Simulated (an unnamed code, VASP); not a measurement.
## One calculation of SrCl2, two programs

```
Sr Cl
1.0
     3.48550   -3.48550    0.00000
     3.48550    0.00000   -3.48550
     7.11534    7.11534    7.11534
Sr Cl
3 6
Direct
  0.66667 0.66667 0.16330
  0.00000 0.00000 0.81645
  0.33333 0.33333 0.48987
  0.66667 0.66667 0.40823
  0.00000 0.00000 0.08166
  0.33333 0.33333 0.73480
  0.66667 0.66667 0.89809
  0.00000 0.00000 0.57152
  0.33333 0.33333 0.24494
```

Alike in both runs: task single point; functional LDA; k mesh 5 × 5 × 2; occupations gaussian, width 0.05 eV; no spin polarisation.

|  | VASP | unnamed code |
| --- | --- | --- |
| version | VASP 6.6.1 | unnamed code |
| potentials or method | VASP PAW LDA potentials, release 64 (Sr_sv, Cl) | scalar-relativistic, plane waves, PAW |
| plane-wave cutoff (eV) | 520 | 420 |
| valence electrons in the cell | 72 | 72 |

```csv
,VASP,unnamed code,unnamed code less VASP
gap on the k mesh at the Fermi level (eV),4.89,4.88,-0.007
least direct gap on the mesh (eV),5.14,5.13,-0.009
pressure (GPa),-3.1,-3.2,-0.11
"traceless stress, the component that is largest in VASP (GPa)",-0.11,-0.10,+0.009
rms of the force components (eV/Å),0.058,0.055,-0.0025
```

LDA's correlation is that of Perdew and Zunger in VASP and of Perdew and Wang (1992) in the unnamed code. Atom by atom the forces differ by 0.003 eV/Å (rms over components).

Time and hardware:

|  | VASP | unnamed code |
| --- | --- | --- |
| wall time | not given | 8.3 s |
| run on | 1 core | 2 threads |
| processor | Intel Xeon 6975P-C (Granite Rapids) | not recorded |
| launch command | `mpirun -np 1 vasp_std > vasp.out` | `dft run input.yaml --threads 2 --pin off --max-ram 2560MiB --backend cpu --events-out ev --progress --plain --runs-dir out` |

Each time is that of a single run on a host shared with other jobs, which can slow it. A time includes anything else that the run computed. The unnamed code was a development build.
